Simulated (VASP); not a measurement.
LiSi16 (a cell with a defect), 17 atoms in the cell. The cell holds a defect, 17 atoms: a = 7.679 Å, b = 7.679 Å, c = 7.679 Å, α = 60.00°, β = 60.00°, γ = 60.00°. 

```yaml
Program: VASP 6.6.1
Task: single point
Functional: LDA
Potentials_or_basis: VASP PAW LDA potentials, release 64 (Si, Li_sv)
Cutoff: 520 eV
k_mesh: 2 × 2 × 2
Occupations: gaussian, width 0.05 eV
Spin: collinear spin, zero start
Starting_moments: "[0.0, 0.0, 0.0, 0.0, 0.0, 0.0, 0.0, 0.0, 0.0, 0.0, 0.0, 0.0, 0.0, 0.0, 0.0, 0.0, 0.0] μB"
Dipole_correction: no
Further_INCAR_settings: LREAL = Auto; ALGO = Normal; EDIFF = 1e-06; NBANDS = 52
```

Potentials or basis: VASP PAW LDA potentials, release 64 (Si, Li_sv).

Launch:

```bash
$ cat potpaw_LDA.64/Si/POTCAR potpaw_LDA.64/Li_sv/POTCAR > POTCAR
$ mpirun -np 1 vasp_std > vasp.out
```

Hardware: 1 thread of Oxide Virtual Turin-like Processor, with other jobs on the host.

Q: Estimate the wall time of this run.

A: Run time: 6.9 min on 1 thread of Oxide Virtual Turin-like Processor, with other jobs on the host, peak memory 0.42 GiB. Counts: scf iterations 14, k points 6.
